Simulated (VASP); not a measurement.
Here is a VASP 6.6.1 calculation.

The input INCAR:

```
  PREC = Accurate
  ENCUT = 520
  EDIFF = 1E-6
  ISMEAR = -1
  SIGMA = 0.05
  LREAL = F
  LASPH = T
  NELM = 120
  ALGO = Normal
  ISIF = 2
  LWAVE = F
  LCHARG = F
  GGA = PE
  IVDW = 12
  NBANDS = 33
  GGA_COMPAT = F
```

File KPOINTS:

```
Automatic mesh
0
Gamma
  1 1 1
```

The input POSCAR:

```
H10SO4
1.0
    6.1622400000      0.0000000000      0.0000000000
    0.0000000000      6.1622400000      0.0000000000
    0.0000000000      0.0000000000      6.1622400000
O H S
4 10 1
Direct
    0.7567215818      0.2446837514      0.4910065171
    0.7638942982      0.8550299891      0.7303837566
    0.5683647505      0.0959391390      1.0252602950
    0.3986375084      0.5100255751      0.4568793166
    0.7266513476      0.0976592927      0.5569403334
    0.6178597393      0.3158267124      0.4568793166
    0.6742840266      0.9209475775      0.8374227554
    0.6671113102      0.7561049229      0.6532689412
    0.6885320922      0.1451907099      1.1231954614
    0.4812373423      0.2141266812      0.9641948382
    0.2627453653      0.4544289090      0.5490211352
    0.3614919250      0.6040498260      0.3344238459
    0.0068157034      0.6313450953      0.8424047100
   -0.0831515812      0.3718615309      0.7033805889
    0.0809932752      0.4269713611      0.8438327621
```

Potentials or basis: VASP PAW PBE potentials, release 64 (O, H, S).

Command:

```sh
$ cat potpaw_PBE.64/O/POTCAR potpaw_PBE.64/H/POTCAR potpaw_PBE.64/S/POTCAR > POTCAR
$ mpirun -np 1 vasp_gam > vasp.out
```

What does it give for the pressure?

-0.7 GPa.

What does it give for the dispersion energy per atom?

-0.030 eV.

Predict the largest force.

2.346 eV/Å.

Forces on the atoms (eV/Å):
```
O    0.058 -0.864 -0.020
O    0.805 -0.965 -1.787
O    0.374 -0.200  0.485
O   -0.877 -0.626  0.850
H    0.328  0.787 -0.273
H   -0.250  0.169  0.202
H   -0.999  1.040  1.596
H    0.056 -0.253 -0.038
H   -1.113  0.279 -0.691
H    0.561  0.037  0.535
H    1.536  1.276 -1.232
H   -0.469 -0.389  0.447
H   -0.006  0.460  0.023
H   -0.052 -0.412 -0.192
S    0.045 -0.338  0.093
```

Caveat: the k points lie up to 1.02 Å⁻¹ apart, too coarse for converged energies, forces and pressures.

Cost: the PBE+D3(BJ) single point behind this (15 atoms in its input) took 18 s (wall time) on one MPI rank of Intel Xeon 8259CL. The host was shared, so the time is rough.
